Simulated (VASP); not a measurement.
YCoO3:

```
CELL_PARAMETERS angstrom
3.78583 0.00000 0.00000
0.00000 3.78583 0.00000
0.00000 0.00000 3.78583
ATOMIC_POSITIONS crystal
Y 0.00000 0.00000 0.00000
Co 0.50000 0.50000 0.50000
O 0.50000 0.50000 0.00000
O 0.00000 0.50000 0.50000
O 0.50000 0.00000 0.50000
```

Base run:

```yaml
Program: VASP 6.6.1
Functional: PBEsol
Potentials_or_basis: VASP PAW PBE potentials, release 64 (Y_sv, Co, O)
Cutoff: 600 eV
k_mesh: 5 × 5 × 5
Occupations: fermi-dirac, width 0.05 eV
Spin: collinear spin, ferromagnetic start
Starting_moments: "[0.0, 3.2, 0.0, 0.0, 0.0] μB"
```

Its results: pressure -14.8 GPa; net moment 1.08 μB per cell; site moments Y +0.01; Co +1.00; O +0.01 μB.

**Question.** The run is repeated on the same cell with these changes: k mesh from 5 × 5 × 5 to 4 × 4 × 4. What comes out?

**Answer.** Pressure -14.5 GPa; net moment 1.25 μB per cell; site moments Y +0.00; Co +1.14; O +0.03 μB.

Caveats: some runs use coarse meshes; the PAW data sets were made with another functional, which shifts forces and pressure a little; a cell with one magnetic atom can't hold antiferromagnetic order, which such compounds often take; the cell stands under tension (at least some runs).

Timing: two timed runs behind this (PBEsol single point; inputs of 5 atoms) took 24 s of wall time each, on one MPI rank of Intel Xeon 6975P-C (Granite Rapids). Launch command: `mpirun -np 1 vasp_std > vasp.out`. The hosts were shared with other jobs.
